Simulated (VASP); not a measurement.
# Ga4Sb3As (I-42m) in VASP: a series of runs

Runs on Ga4Sb3As. Level: PBE. Tasks: single point, relaxation of cell and atoms.

Program: VASP 6.6.1. These are calculated values, not measurements. Logs are shortened: lines on timing, memory, paths and dates and some standing lists are left out, and cuts for length are marked.

### Step 1. The cell of the first run

Symmetry: I-42m, No. 121, tetragonal system. The conventional cell has a = 6.019 Å, b = 6.019 Å, c = 12.019 Å, α = 90.00°, β = 90.00°, γ = 90.00°. Within 3.3 Å of As (site symmetry -42m) lie 4 Ga at 2.49 Å. Ga (site symmetry m) has 1 As at 2.49 Å and 3 Sb at 2.64 to 2.67 Å within 3.3 Å. Within 3.5 Å of Sb (site symmetry -4) lie 4 Ga at 2.64 Å. Sb (site symmetry -42m) has 4 Ga at 2.67 Å within 3.5 Å.

### Step 2. Single point, PBE

File INCAR:

```
ALGO = Normal ; EDIFF = 1E-6
ENCUT = 520 ; GGA = PE
ISIF = 2 ; ISMEAR = -1
LASPH = T ; LCHARG = F
LREAL = F ; LWAVE = F
NBANDS = 46 ; NELM = 80
PREC = Accurate ; SIGMA = 0.02
```

File KPOINTS:

```
k-points
0
Gamma
  6 6 6
```

File POSCAR:

```
Ga4Sb3As
1.0
   -3.0093537611      3.0093537611      6.0095316399
    3.0093537611     -3.0093537611      6.0095316399
    3.0093537611      3.0093537611     -6.0095316399
As Ga Sb
1 4 3
Direct
    0.0000000000      0.0000000000      0.0000000000
    0.6421180610      0.6421180610      0.5254818845
    0.8833638235      0.3578819390      0.0000000000
    0.1166361765      0.1166361765      0.4745181155
    0.3578819390      0.8833638235      0.0000000000
    0.2500000000      0.7500000000      0.5000000000
    0.5000000000      0.5000000000      0.0000000000
    0.7500000000      0.2500000000      0.5000000000
```

Potentials or basis: VASP PAW PBE potentials, release 64 (As, Ga_d, Sb).

Run with:

```bash
$ cat potpaw_PBE.64/As/POTCAR potpaw_PBE.64/Ga_d/POTCAR potpaw_PBE.64/Sb/POTCAR > POTCAR
$ mpirun -np 1 vasp_std > vasp.out
```

OUTCAR:

```text
EDIFF = 1E-6
   ENCUT = 520
   GGA = PE
   ISIF = 2
   ISMEAR = -1
   LASPH = T
   LREAL = F
   NELM = 80
   PREC = Accurate

 ion  position               nearest neighbor table
   1  0.000  0.000  0.000-   4 2.49   3 2.49   2 2.49   5 2.49
   2  0.642  0.642  0.525-   1 2.49   6 2.64   8 2.64   7 2.67
   3  0.883  0.358  0.000-   1 2.49   6 2.64   8 2.64   7 2.67
   4  0.117  0.117  0.475-   1 2.49   6 2.64   8 2.64   7 2.67
   5  0.358  0.883  0.000-   1 2.49   8 2.64   6 2.64   7 2.67
   6  0.250  0.750  0.500-   2 2.64   5 2.64   3 2.64   4 2.64
   7  0.500  0.500  0.000-   3 2.67   5 2.67   4 2.67   2 2.67
   8  0.750  0.250  0.500-   2 2.64   3 2.64   5 2.64   4 2.64

  LATTYP: Found a body centered tetragonal cell.
 ALAT       =     6.0187075222
 C/A-ratio  =     1.9969508795

  Lattice vectors:

 A1 = (  -3.0093537611,   3.0093537611,   6.0095316399)
 A2 = (   3.0093537611,  -3.0093537611,   6.0095316399)
 A3 = (   3.0093537611,   3.0093537611,  -6.0095316399)

Analysis of symmetry for initial positions (statically):
=====================================================================
 Subroutine PRICEL returns:
 Original cell was already a primitive cell.

 Routine SETGRP: Setting up the symmetry group for a
 body centered tetragonal supercell.

 Subroutine GETGRP returns: Found  8 space group operations
 (whereof  8 operations were pure point group operations)
 out of a pool of 16 trial point group operations.

The static configuration has the point symmetry D_2d.

Analysis of symmetry for dynamics (positions and initial velocities):
=====================================================================
 Subroutine PRICEL returns:
 Original cell was already a primitive cell.

 Routine SETGRP: Setting up the symmetry group for a
 body centered tetragonal supercell.

 Subroutine GETGRP returns: Found  8 space group operations
 (whereof  8 operations were pure point group operations)
 out of a pool of 16 trial point group operations.

The dynamic configuration has the point symmetry D_2d.

 Subroutine INISYM returns: Found  8 space group operations
 (whereof  8 operations are pure point group operations),
 and found     1 'primitive' translations

----------------------------------------------------------------------------------------

                                     Primitive cell

  volume of cell :     217.6943

  direct lattice vectors                    reciprocal lattice vectors
    -3.009353761  3.009353761  6.009531640     0.000000000  0.166148628  0.083201159
     3.009353761 -3.009353761  6.009531640     0.166148628  0.000000000  0.083201159
     3.009353761  3.009353761 -6.009531640     0.166148628  0.166148628  0.000000000

  length of vectors
     7.363890999  7.363890999  7.363890999     0.185816575  0.185816575  0.234969644

  position of ions in fractional coordinates (direct lattice)
     0.000000000  0.000000000  0.000000000
     0.642118061  0.642118061  0.525481885
     0.883363823  0.357881939  0.000000000
     0.116636177  0.116636177  0.474518115
     0.357881939  0.883363823  0.000000000
     0.250000000  0.750000000  0.500000000
     0.500000000  0.500000000  0.000000000
     0.750000000  0.250000000  0.500000000

  ion indices of the primitive-cell ions
   primitive index   ion index
                 1           1
                 2           2
                 3           3
                 4           4
                 5           5
                 6           6
                 7           7
                 8           8

----------------------------------------------------------------------------------------

 KPOINTS: k-points

Automatic generation of k-mesh.
 Grid dimensions read from file:
 generate k-points for:    6    6    6

 Generating k-lattice:

  Cartesian coordinates                     Fractional coordinates (reciprocal lattice)
     0.000000000  0.027691438  0.013866860     0.166666667 -0.000000000  0.000000000
     0.027691438  0.000000000  0.013866860    -0.000000000  0.166666667  0.000000000
     0.027691438  0.027691438  0.000000000     0.000000000  0.000000000  0.166666667

  Length of vectors
     0.030969429  0.030969429  0.039161607

  Shift w.r.t. Gamma in fractional coordinates (k-lattice)
     0.000000000  0.000000000  0.000000000

 Subroutine IBZKPT returns following result:
 ===========================================

 Found     30 irreducible k-points:

 Following reciprocal coordinates:
            Coordinates               Weight
  0.000000  0.000000  0.000000      1.000000
  0.166667 -0.000000  0.000000      8.000000
  0.333333 -0.000000  0.000000      8.000000
  0.500000 -0.000000  0.000000      4.000000
  0.166667  0.166667  0.000000      8.000000
  0.333333  0.166667  0.000000     16.000000
[... 16 lines left out ...]
 -0.333333 -0.333333  0.166667      8.000000
 -0.166667 -0.333333  0.166667      8.000000
 [... further k-points ...]
   k-points           NKPTS =     30   k-points in BZ     NKDIM =     30   number of bands    NBANDS=     46
   number of dos      NEDOS =    301   number of ions     NIONS =      8
   total plane-waves  NPLWV = 175616
   dimension x,y,z NGX =    56 NGY =   56 NGZ =   56
   dimension x,y,z NGXF=   112 NGYF=  112 NGZF=  112
   ions per type =               1   4   3
   NGX,Y,Z   is equivalent  to a cutoff of  12.64, 12.64, 12.64 a.u.
   NGXF,Y,Z  is equivalent  to a cutoff of  25.28, 25.28, 25.28 a.u.
 SYSTEM =  unknown system
   PREC   = accura    normal or accurate (medium, high low for compatibility)
   ISTART =      0    job   : 0-new  1-cont  2-samecut
   ICHARG =      2    charge: 1-file 2-atom 10-const
   ISPIN  =      1    spin polarized calculation?
   LNONCOLLINEAR =      F non collinear calculations
   LSORBIT =      F    spin-orbit coupling
   LASPH  =      T    aspherical Exc in radial PAW
   ENCUT  =  520.0 eV  38.22 Ry    6.18 a.u.  13.69 13.69 13.69*2*pi/ulx,y,z
   NELM   =     80;   NELMIN=  2; NELMDL= -5     # of ELM steps
   EDIFF  = 0.1E-05   stopping-criterion for ELM
   LREAL  =      F    real-space projection
   EDIFFG = 0.1E-04   stopping-criterion for IOM
   NSW    =      0    number of steps for IOM
   IBRION =     -1    ionic relax: 0-MD 1-quasi-New 2-CG
   NFREE  =      0    steps in history (QN), initial steepest desc. (CG)
   ISIF   =      2    stress and relaxation
   ISYM   =      2    0-nonsym 1-usesym 2-fastsym
   POTIM  = 0.5000    time-step for ionic-motion
   TEBEG  =    0.0;   TEEND  =   0.0 temperature during run
   PSTRESS=    0.0 pullay stress
   NELECT =      72.0000    total number of electrons
   NUPDOWN=      -1.0000    fix difference up-down
   EMIN   =  10.00;   EMAX   =-10.00  energy-range for DOS
   EFERMI =   0.00;   METHOD = LEGACY
   ISMEAR =    -1;   SIGMA  =   0.02  broadening in eV -4-tet -1-fermi 0-gaus
   EFERMI_NEDOS =   21; number of points for ismear=-14 and -15
   IALGO  =     38    algorithm
   IMIX   =      4    mixing-type and parameters
     AMIX     =   0.40;   BMIX     =  1.00
     AMIX_MAG =   1.60;   BMIX_MAG =  1.00
  volume/ion in A,a.u.               =      27.21       183.63
  Fermi-wavevector in a.u.,A,eV,Ry     =   1.132148  2.139450 17.439399  1.281760
  Thomas-Fermi vector in A             =   2.268849
   LORBIT       =      0    0 simple, 1 ext, 2 COOP (PROOUT), +10 PAW based schemes
   GGA     = PE    functional components
   LHFCALC =     F    Hartree Fock is set to
   AEXX    =    0.0000 exact exchange contribution
   IVDW    =     0    specifies the selected vdW correction
   LEPSILON=     F    determine dielectric tensor
   LRPA    =     F    only Hartree local field effects (RPA)
 non-spin polarized calculation
  energy-cutoff  :      520.00
  volume of cell :      217.69
 maximum number of plane-waves:      5884
   NGX = 27   NGY = 27   NGZ = 27

 number of electron      72.0000019 magnetization

 Free energy of the ion-electron system (eV)
  ---------------------------------------------------
  ext. energy  EPLUGINS =         0.00000000
  ---------------------------------------------------
  free energy    TOTEN  =       -30.22598311 eV

  energy without entropy =      -30.22556841  energy(sigma->0) =      -30.22577576

 E-fermi :   4.6597     XC(G=0):  -9.1877

 val. band max:        4.6474070425   @ k =   0.0000   0.0000   0.0000
 cond. band min:       4.9150167081   @ k =   0.5000   0.5000  -0.0000
 fundamental gap:      0.2676096656
 Fermi energy:         4.6597041781

 k-point     1 :       0.0000    0.0000    0.0000
  band No.  band energies     occupation
      1     -10.4279      2.00000
      2     -10.3865      2.00000
      3     -10.3839      2.00000
      4     -10.3458      2.00000
      5     -10.3458      2.00000
      6     -10.3453      2.00000
[... 38 lines left out ...]
     45       8.9483      0.00000
     46       9.1448      0.00000

 k-point     2 :       0.1667   -0.0000    0.0000
  band No.  band energies     occupation
      1     -10.4268      2.00000
      2     -10.3842      2.00000
      3     -10.3831      2.00000
      4     -10.3496      2.00000
      5     -10.3438      2.00000
      6     -10.3435      2.00000
[... 38 lines left out ...]
     45       8.4628      0.00000
     46       9.1042      0.00000

 k-point     3 :       0.3333   -0.0000    0.0000
  band No.  band energies     occupation
      1     -10.4242      2.00000
      2     -10.3803      2.00000
      3     -10.3786      2.00000
      4     -10.3587      2.00000
      5     -10.3396      2.00000
      6     -10.3381      2.00000
[... 38 lines left out ...]
     45       9.1060      0.00000
     46       9.3134      0.00000

 k-point     4 :       0.5000   -0.0000    0.0000
  band No.  band energies     occupation
      1     -10.4229      2.00000
      2     -10.3774      2.00000
      3     -10.3746      2.00000
      4     -10.3653      2.00000
      5     -10.3356      2.00000
      6     -10.3344      2.00000
[... 920 lines left out ...]
     45       8.7092      0.00000
     46       9.0065      0.00000

 k-point    23 :      -0.3333   -0.3333    0.1667
  band No.  band energies     occupation
      1     -10.4260      2.00000
      2     -10.3874      2.00000
      3     -10.3773      2.00000
      4     -10.3596      2.00000
      5     -10.3393      2.00000
      6     -10.3383      2.00000
[... 38 lines left out ...]
     45       8.9272      0.00000
     46       9.5212      0.00000

 k-point    24 :      -0.1667   -0.3333    0.1667
  band No.  band energies     occupation
      1     -10.4270      2.00000
      2     -10.3873      2.00000
      3     -10.3815      2.00000
      4     -10.3542      2.00000
      5     -10.3422      2.00000
      6     -10.3406      2.00000
[... 38 lines left out ...]
     45       8.3239      0.00000
     46       9.0128      0.00000

 [... further k-points ...]
[... 5 lines left out ...]
  --------------------------------------------------------------------------------------
  -------------------------------------------------------------------------------------
  Total        2.9928077      2.9928077      2.9893753      0.0000000     -0.0000000      0.0000000
  in kB       22.0263374     22.0263374     22.0010759      0.0000000     -0.0000000      0.0000000
  external PRESSURE =      22.0179169 kB  Pullay stress =       0.0000000 kB

 VOLUME and BASIS-vectors are now :
 -----------------------------------------------------------------------------
  energy-cutoff  :      520.00
  volume of cell :      217.69
      direct lattice vectors                 reciprocal lattice vectors
    -3.009353761  3.009353761  6.009531640     0.000000000  0.166148628  0.083201159
     3.009353761 -3.009353761  6.009531640     0.166148628  0.000000000  0.083201159
     3.009353761  3.009353761 -6.009531640     0.166148628  0.166148628  0.000000000

 POSITION                                       TOTAL-FORCE (eV/Angst)
 -----------------------------------------------------------------------------------
      0.00000      0.00000      0.00000        -0.000000      0.000000      0.000000
      1.58136      1.58136      4.55976        -0.006446     -0.006446      0.002979
     -1.58136      1.58136      7.45931         0.006446     -0.006446     -0.002979
      1.42799      1.42799     -1.44977         0.006446      0.006446      0.002979
      1.58136     -1.58136      7.45931        -0.006446      0.006446     -0.002979
      3.00935      0.00000      3.00477        -0.000000      0.000000      0.000000
      0.00000      0.00000      6.00953        -0.000000      0.000000      0.000000
      0.00000      3.00935      3.00477        -0.000000      0.000000      0.000000
 -----------------------------------------------------------------------------------
    total drift:                                0.000011      0.000011      0.000002

  FREE ENERGIE OF THE ION-ELECTRON SYSTEM (eV)
  ---------------------------------------------------
  free  energy   TOTEN  =       -30.2259831107 eV

  energy  without entropy=      -30.2255684068  energy(sigma->0) =      -30.22577576
```

Run time: 6.2 min. Hardware: 1 thread of Intel Xeon Platinum 8259CL at 2.50GHz (Skylake/Cascade Lake), shared host; peak memory 0.58 GiB.

What came out:

| Quantity | Value |
| --- | --- |
| Free energy | -30.2260 eV |
| Pressure | 2.2 GPa |
| Largest force | 0.010 eV/Å |
| Band gap on the k mesh | 0.01 eV |

Forces in eV/Å, atoms in the order of the input:
```
As   0.000  0.000  0.000
Ga  -0.006 -0.006  0.003
Ga   0.006 -0.006 -0.003
Ga   0.006  0.006  0.003
Ga  -0.006  0.006 -0.003
Sb   0.000  0.000  0.000
Sb   0.000  0.000  0.000
Sb   0.000  0.000  0.000
```

Caveat: the smearing spreads over this small gap; semilocal functionals underestimate gaps, and a narrow one can read as zero; spin-orbit coupling is left out, which moves the levels of the heavy elements. A k mesh can miss the band edges.

(Continued in part 2 of 2.)

The gap in the log of VASP goes by the Fermi energy; the results here count the filled bands.